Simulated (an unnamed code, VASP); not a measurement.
# Two plane-wave programs on Lu

The input INCAR:

```
SYSTEM = Lu
  ALGO = Normal
  EDIFF = 1E-7
  ENCUT = 520
  GGA = CA
  ISIF = 2
  ISMEAR = -1
  LASPH = .TRUE.
  LCHARG = .FALSE.
  LREAL = .FALSE.
  LWAVE = .FALSE.
  NBANDS = 32
  NELM = 60
  PREC = Accurate
  SIGMA = 0.1
```

File KPOINTS:

```
k-points
0
G
  3 3 2
  0 0 0
```

The input POSCAR:

```
Lu
1.0
    3.3823924653      0.0000000000      0.0000000000
   -1.6911962327      2.9292378005      0.0000000000
    0.0000000000      0.0000000000      5.2524129119
Lu
2
Direct
    0.3333333333      0.6666666667      0.2500000000
    0.6666666667      0.3333333333      0.7500000000
```

Input for the unnamed code:

```yaml
crystal:
  lattice:
    - [3.3823924653, 0.0, 0.0]
    - [-1.6911962327, 2.9292378005, 0.0]
    - [0.0, 0.0, 5.2524129119]
  atoms:
    - { symbol: Lu, position: [0.3333333333, 0.6666666667, 0.25] }
    - { symbol: Lu, position: [0.6666666667, 0.3333333333, 0.75] }
hamiltonian:
  xc: lda
  pseudopotentials:
    kind: paw
    paw:
      Lu: "pseudopotentials/Lu.paw"
basis:
  ecutwfc: 420
  fft_grid_basis: typed
kpoints:
  mp_grid: { grid: [3, 3, 2], shift: [0, 0, 0] }
magnetization:
  spin_polarized: false
scf:
  occupations: { method: fermi_dirac, width: 0.1 }
  lower_state_search: "off"
output:
  stress: true
```

Alike in both runs: task single point; functional LDA; k mesh 3 × 3 × 2; occupations fermi-dirac, width 0.1 eV; no spin polarisation.

|  | VASP | unnamed code |
| --- | --- | --- |
| version | VASP 6.6.1 | unnamed code |
| potentials or method | VASP PAW PBE potentials, release 64 (Lu) | plane waves (420 eV) with PAW, scalar-relativistic |
| plane-wave cutoff (eV) | 520 | 420 |
| valence electrons in the cell | 50 | 50 |

|  | VASP | unnamed code | unnamed code less VASP |
| --- | --- | --- | --- |
| pressure (GPa) | -0.7 | -0.9 | -0.16 |
| traceless stress, the component that is largest in VASP (GPa) | 0.38 | 0.25 | -0.125 |

VASP's potentials were made for PBE, not for LDA, and the unnamed code warns of the same on its side. LDA's correlation is that of Perdew and Zunger in VASP and of Perdew and Wang (1992) in the unnamed code.

The k mesh is coarse, so the values compare programs but aren't converged. Neither program's run includes spin-orbit coupling.

Run times:

- unnamed code: 0.33 s of wall time on 2 threads of an AMD EPYC 9R45 (Zen 5), started by `dft run input.yaml --threads 2 --pin off --max-ram 5120MiB --backend cpu --events-out ev --progress --plain --runs-dir out`.

Each run was timed once on a shared host, so it is rough. A run may also have computed things that aren't shown. The unnamed code was a development build.
